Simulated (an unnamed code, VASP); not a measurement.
# Mg3CdSe4 in VASP and in the unnamed code

```
Mg Cd Se
1.0
    -4.29590    4.29590    2.85885
     4.29590   -4.29590    2.85885
     4.29590    4.29590   -2.85885
Mg Cd Se
3 1 4
Direct
  0.75000 0.25000 0.50000
  0.25000 0.75000 0.50000
  0.00000 0.00000 0.00000
  0.50000 0.50000 0.00000
  0.50000 0.78234 0.28234
  0.50000 0.21766 0.71766
  0.21766 0.50000 0.71766
  0.78234 0.50000 0.28234
```

Alike in both runs: task relaxation of cell and atoms; functional PBE; k mesh 3 × 3 × 3; occupations gaussian, width 0.15 eV; no spin polarisation.

```csv
,VASP,unnamed code
version,VASP 6.6.1,unnamed code
potentials or method,"VASP PAW PBE potentials, release 64 (Mg, Cd, Se), cutoff 600 eV","scalar-relativistic, plane waves, PAW"
valence electrons in the cell,42,114
```

The unnamed code gave:

| Quantity | Value |
| --- | --- |
| gap on the k mesh at the Fermi level, each at its own relaxed structure (eV) | none |
| relaxed volume (Å³/atom) | 35.46 |
| relaxed length of the cell vector where the two differ most in proportion (Å) | 7.330 |

**Question.** Which values does VASP return?

**Answer.** gap on the k mesh at the Fermi level, each at its own relaxed structure (eV): none; relaxed volume (Å³/atom): 35.95; relaxed length of the cell vector where the two differ most in proportion (Å): 7.215.

A gap of «none» marks a metal or a gap that the smearing closes. VASP's potentials hold 42 valence electrons a cell and the unnamed code's 114, so a difference there can come from the potentials and not from the codes.

The k mesh is coarse, so the values compare programs but aren't converged. Noted on VASP's run: the volume moved by over 15 %.

How long it took:

- unnamed code: 25 s of wall time on 1 thread of an Intel Xeon Platinum 8559C (Emerald Rapids), started by `dft run input.yaml --threads 1 --pin off --max-ram 2560MiB --backend cpu --events-out ev --progress --plain --runs-dir out`.

Each time is that of a single run on a host shared with other jobs, which can slow it. The unnamed code's time covers its whole relaxation, of 6 steps. The unnamed code was a development build. These times show the scale of the cost.
